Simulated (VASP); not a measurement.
Write the native input for VASP 6.6.1 that does the following.

* Task: single point
* Functional: BLYP
* Potentials or basis: VASP PAW PBE potentials, release 64 (Be)
* Cutoff: 520 eV
* k mesh: 26 × 26 × 15
* Occupations: fermi-dirac, width 0.1 eV
* Spin: no spin polarisation
* Dipole correction: no
* Further INCAR settings: ALGO = Normal; EDIFF = 1e-06; NBANDS = 9

The structure of Be lies in POSCAR:

```
Be
1.0
    2.3311274695      0.0000000000      0.0000000000
   -1.1655637348      2.0188156081      0.0000000000
    0.0000000000      0.0000000000      3.6398212137
Be
2
Direct
    0.3333333333      0.6666666667      0.2500000000
    0.6666666667      0.3333333333      0.7500000000
```

These files were run (other wordings do the same):

INCAR

```
PREC     = Accurate       # precision mode
ENCUT    = 520            # plane-wave cutoff, eV
EDIFF    = 1E-6           # SCF threshold, eV
ISMEAR   = -1             # smearing method
SIGMA    = 0.1            # smearing width, eV
LREAL    = F              # projectors in reciprocal space
LASPH    = T              # aspherical terms in the spheres
NELM     = 80             # most SCF steps
ALGO     = Normal         # electronic algorithm
ISIF     = 2              # what is computed and relaxed
LWAVE    = F              # write WAVECAR
LCHARG   = F              # write CHGCAR
GGA      = B5             # functional
ALDAX    = 1.0          
AGGAX    = 1.0          
AGGAC    = 1.0          
ALDAC    = 0.0          
NBANDS   = 9              # bands
```

KPOINTS

```
Automatic mesh
0
Gamma
  26 26 15
```

Potentials or basis: VASP PAW PBE potentials, release 64 (Be).

Command:

```sh
$ cat potpaw_PBE.64/Be/POTCAR > POTCAR
$ mpirun -np 1 vasp_std > vasp.out
```

It gave:

- Pressure: -8.1 GPa
- Band gap on the k mesh: zero (bands 2 and 3 overlap by 1.64 eV)

Caveat: the cell stands under tension; the PAW data sets were made with another functional, which shifts forces and pressure a little.

It took 58 s on 1 thread of Intel Xeon 8481C (shared host), peak memory 0.18 GiB.
